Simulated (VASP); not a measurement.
# Si (Fd-3m) in VASP: single point with PBE

Aim: the single point of Si with PBE.

Program: VASP 6.6.1. These are calculated values, not measurements. Logs are shortened: lines on timing, memory, paths and dates and some standing lists are left out, and cuts for length are marked.

### 1 The cell of the first run

Symmetry: Fd-3m, No. 227, cubic system. Conventional cell: a = 5.470 Å, b = 5.470 Å, c = 5.470 Å, α = 90.00°, β = 90.00°, γ = 90.00°. Within 3.1 Å of Si (site symmetry -43m) lie 4 Si at 2.37 Å.

### 2 Single point, PBE

The input, INCAR:

```
SYSTEM = Si
ALGO     = Normal         ! electronic algorithm
EDIFF    = 1E-6           ! SCF threshold, eV
ENCUT    = 500            ! plane-wave cutoff, eV
GGA      = PE             ! functional
GGA_COMPAT= .False.      
ISIF     = 2              ! what is computed and relaxed
ISMEAR   = 0              ! smearing method
LASPH    = .True.         ! aspherical terms in the spheres
LCHARG   = .False.        ! write CHGCAR
LREAL    = .False.        ! projectors in reciprocal space
LWAVE    = .False.        ! write WAVECAR
NBANDS   = 11             ! bands
NELM     = 120            ! most SCF steps
PREC     = Accurate       ! precision mode
SIGMA    = 0.02           ! smearing width, eV
```

The input, KPOINTS:

```
k-points
0
Gamma
  10 10 10
  0 0 0
```

The input, POSCAR:

```
Si
1.0
    0.0000000000      2.7349661891      2.7349661891
    2.7349661891      0.0000000000      2.7349661891
    2.7349661891      2.7349661891      0.0000000000
Si
2
Direct
    0.0000000000      0.0000000000      0.0000000000
    0.2500000000      0.2500000000      0.2500000000
```

Potentials or basis: VASP PAW PBE potentials, release 64 (Si).

The run is started by

```console
> cat potpaw_PBE.64/Si/POTCAR > POTCAR
> mpirun -np 1 vasp_std > vasp.out
```

OUTCAR:

```text
SYSTEM = Si
   EDIFF = 1E-6
   ENCUT = 500
   GGA = PE
   ISIF = 2
   ISMEAR = 0
   LASPH = .True.
   LREAL = .False.
   NELM = 120
   PREC = Accurate

 ion  position               nearest neighbor table
   1  0.000  0.000  0.000-   2 2.37   2 2.37   2 2.37   2 2.37
   2  0.250  0.250  0.250-   1 2.37   1 2.37   1 2.37   1 2.37

  LATTYP: Found a face centered cubic cell.
 ALAT       =     5.4699323782

  Lattice vectors:

 A1 = (   0.0000000000,   2.7349661891,   2.7349661891)
 A2 = (   2.7349661891,   0.0000000000,   2.7349661891)
 A3 = (   2.7349661891,   2.7349661891,   0.0000000000)

Analysis of symmetry for initial positions (statically):
=====================================================================
 Subroutine PRICEL returns:
 Original cell was already a primitive cell.

 Routine SETGRP: Setting up the symmetry group for a
 face centered cubic supercell.

 Subroutine GETGRP returns: Found 48 space group operations
 (whereof 24 operations were pure point group operations)
 out of a pool of 48 trial point group operations.

The static configuration has the point symmetry T_d .
 The point group associated with its full space group is O_h .

Analysis of symmetry for dynamics (positions and initial velocities):
=====================================================================
 Subroutine PRICEL returns:
 Original cell was already a primitive cell.

 Routine SETGRP: Setting up the symmetry group for a
 face centered cubic supercell.

 Subroutine GETGRP returns: Found 48 space group operations
 (whereof 24 operations were pure point group operations)
 out of a pool of 48 trial point group operations.

The dynamic configuration has the point symmetry T_d .
 The point group associated with its full space group is O_h .

 Subroutine INISYM returns: Found 48 space group operations
 (whereof 24 operations are pure point group operations),
 and found     1 'primitive' translations

----------------------------------------------------------------------------------------

                                     Primitive cell

  volume of cell :      40.9153

  direct lattice vectors                    reciprocal lattice vectors
     0.000000000  2.734966189  2.734966189    -0.182817617  0.182817617  0.182817617
     2.734966189  0.000000000  2.734966189     0.182817617 -0.182817617  0.182817617
     2.734966189  2.734966189  0.000000000     0.182817617  0.182817617 -0.182817617

  length of vectors
     3.867826277  3.867826277  3.867826277     0.316649400  0.316649400  0.316649400

[... 88 lines left out ...]
   POTIM  = 0.5000    time-step for ionic-motion
   TEBEG  =    0.0;   TEEND  =   0.0 temperature during run
   PSTRESS=    0.0 pullay stress
   NELECT =       8.0000    total number of electrons
   NUPDOWN=      -1.0000    fix difference up-down
   EMIN   =  10.00;   EMAX   =-10.00  energy-range for DOS
   EFERMI =   0.00;   METHOD = LEGACY
   ISMEAR =     0;   SIGMA  =   0.02  broadening in eV -4-tet -1-fermi 0-gaus
   EFERMI_NEDOS =   21; number of points for ismear=-14 and -15
   IALGO  =     38    algorithm
   IMIX   =      4    mixing-type and parameters
     AMIX     =   0.40;   BMIX     =  1.00
     AMIX_MAG =   1.60;   BMIX_MAG =  1.00
  volume/ion in A,a.u.               =      20.46       138.06
  Fermi-wavevector in a.u.,A,eV,Ry     =   0.950188  1.795595 12.284118  0.902857
  Thomas-Fermi vector in A             =   2.078541
   LORBIT       =      0    0 simple, 1 ext, 2 COOP (PROOUT), +10 PAW based schemes
   GGA     = PE    functional components
   LHFCALC =     F    Hartree Fock is set to
   AEXX    =    0.0000 exact exchange contribution
   IVDW    =     0    specifies the selected vdW correction
   LEPSILON=     F    determine dielectric tensor
   LRPA    =     F    only Hartree local field effects (RPA)
 non-spin polarized calculation
 Gauss-broadening in eV      SIGMA  =   0.02
  energy-cutoff  :      500.00
  volume of cell :       40.92
 maximum number of plane-waves:      1056
   NGX = 15   NGY = 15   NGZ = 15

 number of electron       8.0000000 magnetization

 Free energy of the ion-electron system (eV)
  ---------------------------------------------------
  ext. energy  EPLUGINS =         0.00000000
  ---------------------------------------------------
  free energy    TOTEN  =       -10.84918367 eV

  energy without entropy =      -10.84918367  energy(sigma->0) =      -10.84918367

 E-fermi :   5.7090     XC(G=0):  -9.3248

 val. band max:        5.6094169971   @ k =   0.0000   0.0000   0.0000
 cond. band min:       6.2283926358   @ k =   0.4000   0.4000   0.0000
 fundamental gap:      0.6189756387
 Fermi energy:         5.7090443098

 k-point     1 :       0.0000    0.0000    0.0000
  band No.  band energies     occupation
      1      -6.2008      2.00000
      2       5.6094      2.00000
      3       5.6094      2.00000
      4       5.6094      2.00000
      5       8.1661      0.00000
      6       8.1661      0.00000
      7       8.1661      0.00000
      8       8.7357      0.00000
      9      13.3184      0.00000
     10      13.3184      0.00000
     11      13.4840      0.00000
[... 309 lines left out ...]
 k-point    24 :       0.4000    0.3000    0.0000
  band No.  band energies     occupation
      1      -4.0794      2.00000
      2       0.2176      2.00000
      3       2.8179      2.00000
      4       3.2272      2.00000
      5       6.6871      0.00000
      6       7.8757      0.00000
      7      12.4615      0.00000
      8      12.6028      0.00000
      9      16.0167      0.00000
     10      16.1434      0.00000
     11      17.6260      0.00000

 [... further k-points ...]

------------------------ aborting loop because EDIFF is reached ----------------------------------------

  FORCE on cell =-STRESS in cart. coord.  units (eV):
  Direction    XX          YY          ZZ          XY          YZ          ZX
  --------------------------------------------------------------------------------------
  -------------------------------------------------------------------------------------
  Total       -0.0158808     -0.0158808     -0.0158808      0.0000000      0.0000000      0.0000000
  in kB       -0.6218653     -0.6218653     -0.6218653      0.0000000      0.0000000      0.0000000
  external PRESSURE =      -0.6218653 kB  Pullay stress =       0.0000000 kB

 VOLUME and BASIS-vectors are now :
 -----------------------------------------------------------------------------
  energy-cutoff  :      500.00
  volume of cell :       40.92
      direct lattice vectors                 reciprocal lattice vectors
     0.000000000  2.734966189  2.734966189    -0.182817617  0.182817617  0.182817617
     2.734966189  0.000000000  2.734966189     0.182817617 -0.182817617  0.182817617
     2.734966189  2.734966189  0.000000000     0.182817617  0.182817617 -0.182817617

 POSITION                                       TOTAL-FORCE (eV/Angst)
 -----------------------------------------------------------------------------------
      0.00000      0.00000      0.00000         0.000000      0.000000      0.000000
      1.36748      1.36748      1.36748        -0.000000     -0.000000     -0.000000
 -----------------------------------------------------------------------------------
    total drift:                                0.000000      0.000000     -0.000000

  FREE ENERGIE OF THE ION-ELECTRON SYSTEM (eV)
  ---------------------------------------------------
  free  energy   TOTEN  =       -10.8491836676 eV

  energy  without entropy=      -10.8491836676  energy(sigma->0) =      -10.84918367
```

stdout:

```text
POSCAR found type information on POSCAR Si
 POSCAR found :  1 types and       2 ions
 scaLAPACK will be used
 LDA part: xc-table for (Slater+PW92), standard interpolation
 POSCAR, INCAR and KPOINTS ok, starting setup
 FFT: planning ... GRIDC
 FFT: planning ... GRID_SOFT
 FFT: planning ... GRID
 WAVECAR not read
 entering main loop
```

Wall time 14 s (1 thread of Intel Xeon Platinum 8375C at 2.90GHz (Ice Lake), shared host); peak memory 0.15 GiB.

Results:

- Free energy: -10.8492 eV
- Pressure: -0.1 GPa
- Band gap on the k mesh: 0.62 eV (least direct gap 2.56 eV)
